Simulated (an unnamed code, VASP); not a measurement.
ZnS in VASP and in the unnamed code

```
Zn S
1.0
     5.40930    0.00000    0.00000
     0.00000   -5.40930    0.00000
     0.00000    0.00000   -5.40930
Zn S
4 4
Cartesian
  0.0000 -2.7046 -2.7046
  2.7046 0.0000 -2.7046
  2.7046 -2.7046 0.0000
  0.0000 0.0000 0.0000
  4.0570 -4.2570 -4.0570
  1.3523 -1.3523 -4.0570
  1.3523 -4.0570 -1.3523
  4.0570 -1.3523 -1.3523
```

Alike in both runs: task single point; functional PBE; k mesh 6 × 6 × 6; occupations gaussian, width 0.05 eV; no spin polarisation.

```csv
,VASP,unnamed code
version,VASP 6.6.1,unnamed code
potentials or method,"VASP PAW PBE potentials, release 64 (Zn, S)","scalar-relativistic, plane waves, PAW"
plane-wave cutoff (eV),520,420
valence electrons in the cell,72,72
```

The unnamed code gave:

- gap on the k mesh at the Fermi level (eV): 2.04
- least direct gap on the mesh (eV): 2.04
- pressure (GPa): 1.8
- traceless stress, the component that is largest in VASP (GPa): -1.18
- rms of the force components (eV/Å): 0.424

Task: Which values does VASP return?

Result: gap on the k mesh at the Fermi level (eV): 2.04; least direct gap on the mesh (eV): 2.04; pressure (GPa): 1.9; traceless stress, the component that is largest in VASP (GPa): -1.19; rms of the force components (eV/Å): 0.427.

Atom by atom the forces differ by 0.003 eV/Å (rms over components).

How long it took:

- unnamed code: 22 s of wall time on 2 threads of an Arm Neoverse V2, started by `dft run input.yaml --threads 2 --pin off --max-ram 5120MiB --backend cpu --events-out ev --progress --plain --runs-dir out`.

Each run was timed once on a shared host, so it is rough. A run may also have computed things that aren't shown. The unnamed code was a development build. These times show the scale of the cost.
